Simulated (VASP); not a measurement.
Here is a VASP 6.6.1 calculation.

The input INCAR:

```
SYSTEM = Na
PREC = Accurate
ENCUT = 520
EDIFF = 1E-7
ISMEAR = 0
SIGMA = 0.15
LREAL = .False.
LASPH = .True.
NELM = 100
ALGO = Fast
ISIF = 2
LWAVE = .False.
LCHARG = .False.
GGA = PE
NBANDS = 10
```

File KPOINTS:

```
Automatic mesh
0
Gamma
  16 16 16
  0 0 0
```

POSCAR

```
Na
1.0
   -2.1492625000      2.1492625000      2.1492625000
    2.1492625000     -2.1492625000      2.1492625000
    2.1492625000      2.1492625000     -2.1492625000
Na
1
Direct
    0.0000000000      0.0000000000      0.0000000000
```

Potentials or basis: VASP PAW PBE potentials, release 64 (Na_pv).

Command:

```console
$ cat potpaw_PBE.64/Na_pv/POTCAR > POTCAR
$ mpirun -np 1 vasp_std > vasp.out
```

Q: What does it give for the band gap on the k mesh?

A: Zero (an odd number of electrons rules out a gap without spin polarisation).

Q: Predict the pressure.

A: -0.5 GPa.

Caveat: the cell differs from its parent crystal (strain +0.015 along x and y, +0.015 along z).

The PBE single point behind this took 19 s on one MPI rank of Intel Xeon 6975P-C (Granite Rapids). The host was shared with other jobs, which can slow a run.
